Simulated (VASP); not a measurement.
# In3B2H3 (Pm-3m) in VASP: a series of runs, part 2 of 2

VASP 6.6.1. The steps go on from the part before.

## (3) Relaxation of cell and atoms, PBE

This run uses another cell than the first one, of 15.29 Å³/atom.

INCAR reads:

```
SYSTEM = In3B2H3
  PREC = Accurate
  ENCUT = 500
  EDIFF = 1E-7
  ISMEAR = 0
  SIGMA = 0.15
  LREAL = .FALSE.
  LASPH = .TRUE.
  NELM = 120
  ALGO = Normal
  ISIF = 3
  LWAVE = .FALSE.
  LCHARG = .FALSE.
  GGA = PE
  IBRION = 2
  NSW = 36
  EDIFFG = -0.08
  GGA_COMPAT = .FALSE.
  NELMIN = 4
```

KPOINTS reads:

```
regular mesh
0
G
  3 3 3
  0 0 0
```

POSCAR reads:

```
In3B2H3
1.0
    4.9644098200      0.0000000000      0.0000000000
    0.0000000000      4.9644098200      0.0000000000
    0.0000000000      0.0000000000      4.9644098200
In B H
3 2 3
Direct
    0.5000000000      0.0000000000      0.0000000000
    0.0000000000      0.5000000000      0.0000000000
    0.0000000000      0.0000000000      0.5000000000
    0.0000000000      0.0000000000      0.0000000000
    0.5000000000      0.5000000000      0.5000000000
    0.0000000000      0.5000000000      0.5000000000
    0.5000000000      0.0000000000      0.5000000000
    0.5000000000      0.5000000000      0.0000000000
```

Potentials or basis: VASP PAW PBE potentials, release 64 (In_d, B, H).

The run is started by

```bash
$ cat potpaw_PBE.64/In_d/POTCAR potpaw_PBE.64/B/POTCAR potpaw_PBE.64/H/POTCAR > POTCAR
$ mpirun -np 1 vasp_std > vasp.out
```

OUTCAR:

```text
SYSTEM = In3B2H3
   PREC = Accurate
   ENCUT = 500
   EDIFF = 1E-7
   ISMEAR = 0
   LREAL = .FALSE.
   LASPH = .TRUE.
   NELM = 120
   ISIF = 3
   GGA = PE
   IBRION = 2
   NSW = 36
   EDIFFG = -0.08
   NELMIN = 4

 ion  position               nearest neighbor table
   1  0.500  0.000  0.000-   4 2.48   4 2.48   2 3.51   3 3.51   2 3.51   2 3.51   3 3.51   3 3.51
                             3 3.51   2 3.51
   2  0.000  0.500  0.000-   4 2.48   4 2.48   1 3.51   3 3.51   1 3.51   3 3.51   3 3.51   3 3.51
                             1 3.51   1 3.51
   3  0.000  0.000  0.500-   4 2.48   4 2.48   1 3.51   1 3.51   2 3.51   2 3.51   2 3.51   2 3.51
                             1 3.51   1 3.51
   4  0.000  0.000  0.000-   1 2.48   2 2.48   3 2.48   3 2.48   2 2.48   1 2.48
   5  0.500  0.500  0.500-
   6  0.000  0.500  0.500-
   7  0.500  0.000  0.500-
   8  0.500  0.500  0.000-

  LATTYP: Found a simple cubic cell.
 ALAT       =     4.9644098200

  Lattice vectors:

 A1 = (   4.9644098200,   0.0000000000,   0.0000000000)
 A2 = (   0.0000000000,   4.9644098200,   0.0000000000)
 A3 = (   0.0000000000,   0.0000000000,   4.9644098200)

Analysis of symmetry for initial positions (statically):
=====================================================================
 Subroutine PRICEL returns:
 Original cell was already a primitive cell.

 Routine SETGRP: Setting up the symmetry group for a
 simple cubic supercell.

 Subroutine GETGRP returns: Found 48 space group operations
 (whereof 48 operations were pure point group operations)
 out of a pool of 48 trial point group operations.

The static configuration has the point symmetry O_h .

Analysis of symmetry for dynamics (positions and initial velocities):
=====================================================================
 Subroutine PRICEL returns:
 Original cell was already a primitive cell.

 Routine SETGRP: Setting up the symmetry group for a
 simple cubic supercell.

 Subroutine GETGRP returns: Found 48 space group operations
 (whereof 48 operations were pure point group operations)
 out of a pool of 48 trial point group operations.

The dynamic configuration has the point symmetry O_h .

 Subroutine INISYM returns: Found 48 space group operations
[... 93 lines left out ...]
   NFREE  =      1    steps in history (QN), initial steepest desc. (CG)
   ISIF   =      3    stress and relaxation
   ISYM   =      2    0-nonsym 1-usesym 2-fastsym
   POTIM  = 0.5000    time-step for ionic-motion
   TEBEG  =    0.0;   TEEND  =   0.0 temperature during run
   PSTRESS=    0.0 pullay stress
   NELECT =      48.0000    total number of electrons
   NUPDOWN=      -1.0000    fix difference up-down
   EMIN   =  10.00;   EMAX   =-10.00  energy-range for DOS
   EFERMI =   0.00;   METHOD = LEGACY
   ISMEAR =     0;   SIGMA  =   0.15  broadening in eV -4-tet -1-fermi 0-gaus
   EFERMI_NEDOS =   21; number of points for ismear=-14 and -15
   IALGO  =     38    algorithm
   IMIX   =      4    mixing-type and parameters
     AMIX     =   0.40;   BMIX     =  1.00
     AMIX_MAG =   1.60;   BMIX_MAG =  1.00
  volume/ion in A,a.u.               =      15.29       103.21
  Fermi-wavevector in a.u.,A,eV,Ry     =   1.198453  2.264747 19.541901  1.436289
  Thomas-Fermi vector in A             =   2.334341
   LORBIT       =      0    0 simple, 1 ext, 2 COOP (PROOUT), +10 PAW based schemes
   GGA     = PE    functional components
   LHFCALC =     F    Hartree Fock is set to
   AEXX    =    0.0000 exact exchange contribution
   IVDW    =     0    specifies the selected vdW correction
   LEPSILON=     F    determine dielectric tensor
   LRPA    =     F    only Hartree local field effects (RPA)
 conjugate gradient relaxation of ions
 non-spin polarized calculation
 Gauss-broadening in eV      SIGMA  =   0.15
  energy-cutoff  :      500.00
  volume of cell :      122.35
 maximum number of plane-waves:      3129
   NGX = 19   NGY = 19   NGZ = 19

--------------------------------------- Ionic step        1  -------------------------------------------

 number of electron      47.9999975 magnetization

 Free energy of the ion-electron system (eV)
  ---------------------------------------------------
  ext. energy  EPLUGINS =         0.00000000
  ---------------------------------------------------
  free energy    TOTEN  =       -22.94402596 eV

  energy without entropy =      -22.88079217  energy(sigma->0) =      -22.91240907

 E-fermi :   4.9610     XC(G=0):  -9.7979

 val. band max:        4.9585805773   @ k =   0.3333   0.0000   0.0000
 cond. band min:       5.0761051933   @ k =   0.3333   0.3333   0.0000
 fundamental gap:      0.1175246160
 Fermi energy:         4.9610499992

 k-point     1 :       0.0000    0.0000    0.0000
  band No.  band energies     occupation
      1      -9.7428      2.00000
      2      -9.5216      2.00000
      3      -9.5216      2.00000
      4      -9.5197      2.00000
      5      -9.5197      2.00000
      6      -9.5197      2.00000
[... 200 lines left out ...]
--------------------------------------- Ionic step        3  -------------------------------------------

 number of electron      48.0000040 magnetization

 Free energy of the ion-electron system (eV)
  ---------------------------------------------------
  ext. energy  EPLUGINS =         0.00000000
  ---------------------------------------------------
  free energy    TOTEN  =       -23.18535283 eV

  energy without entropy =      -23.11171187  energy(sigma->0) =      -23.14853235

 E-fermi :   6.0659     XC(G=0): -10.3092

 val. band max:        5.9643367593   @ k =   0.3333   0.3333   0.0000
 cond. band min:       6.1082563881   @ k =   0.3333   0.3333   0.0000
 fundamental gap:      0.1439196287
 Fermi energy:         6.0659014365

 k-point     1 :       0.0000    0.0000    0.0000
  band No.  band energies     occupation
      1      -8.9260      2.00000
      2      -8.5681      2.00000
      3      -8.5681      2.00000
      4      -8.5681      2.00000
      5      -8.5519      2.00000
      6      -8.5519      2.00000
[... 152 lines left out ...]
  FREE ENERGIE OF THE ION-ELECTRON SYSTEM (eV)
  ---------------------------------------------------
  free  energy   TOTEN  =       -23.1853528329 eV

  energy  without entropy=      -23.1117118728  energy(sigma->0) =      -23.14853235

 reached required accuracy - stopping structural energy minimisation
```

CONTCAR:

```text
In3B2H3
   1.00000000000000
     4.7792966756355399    0.0000000000000000    0.0000000000000000
     0.0000000000000000    4.7792966756355399    0.0000000000000000
    -0.0000000000000000   -0.0000000000000000    4.7792966756355399
  In              B               H
     3     2     3
Direct
     0.5000000000000000    0.0000000000000000    0.0000000000000000
     0.0000000000000000    0.5000000000000000    0.0000000000000000
     0.0000000000000000    0.0000000000000000    0.5000000000000000
     0.0000000000000000    0.0000000000000000    0.0000000000000000
     0.5000000000000000    0.5000000000000000    0.5000000000000000
     0.0000000000000000    0.5000000000000000    0.5000000000000000
     0.5000000000000000    0.0000000000000000    0.5000000000000000
     0.5000000000000000    0.5000000000000000    0.0000000000000000

  0.00000000E+00  0.00000000E+00  0.00000000E+00
  0.00000000E+00  0.00000000E+00  0.00000000E+00
  0.00000000E+00  0.00000000E+00  0.00000000E+00
  0.00000000E+00  0.00000000E+00  0.00000000E+00
  0.00000000E+00  0.00000000E+00  0.00000000E+00
  0.00000000E+00  0.00000000E+00  0.00000000E+00
  0.00000000E+00  0.00000000E+00  0.00000000E+00
  0.00000000E+00  0.00000000E+00  0.00000000E+00
```

Run time: 95 s. Hardware: 1 thread of Intel Xeon 8259CL, shared host; peak memory 0.21 GiB.

What came out:

```yaml
Free_energy: -23.1854 eV
Relaxed_volume: 13.65 Å³/atom
Relaxed_cell: a = 4.779 Å, b = 4.779 Å, c = 4.779 Å, α = 90.00°, β = 90.00°, γ = 90.00°
Space_group_after_relaxing_to_0.1_Å: Pm-3m (No. 221)
Energy_gained_by_relaxing: 30.2 meV/atom
Ionic_steps: 3
Pressure_after_relaxing: -0.2 GPa
Band_gap_on_the_k_mesh: zero (bands 24 and 25 overlap by 2.03 eV)
```

Step by step:
```tsv
step	energy change (eV)	largest force (eV/Å)	pressure (GPa)	volume (Å³)
1	0.0000	0.0000	-5.12	122.35
2	-0.2024	0.0000	-2.36	113.90
3	-0.2413	0.0000	-0.20	109.17
```

Final structure:
```xyz
8
Lattice="4.7793 0.0000 0.0000 0.0000 4.7793 0.0000 0.0000 0.0000 4.7793" Properties=species:S:1:pos:R:3 pbc="T T T"
In    2.3896    0.0000    0.0000
In    0.0000    2.3896    0.0000
In    0.0000    0.0000    2.3896
B     0.0000    0.0000    0.0000
B     2.3896    2.3896    2.3896
H     0.0000    2.3896    2.3896
H     2.3896    0.0000    2.3896
H     2.3896    2.3896    0.0000
```

Levels at points of the mesh, in eV from the Fermi level:
```csv
k point,band 21,band 22,band 23,band 24,band 25,band 26
"(0.00, 0.00, 0.00)",-3.62,-3.62,-0.48,0.30,0.30,0.30
```

Caveat: the k points lie up to 0.44 Å⁻¹ apart in the final cell, too coarse for converged energies and pressures of a metal; spin-orbit coupling is left out, which moves the levels of the heavy elements.

The gap in the log of VASP goes by the Fermi energy; the results here count the filled bands.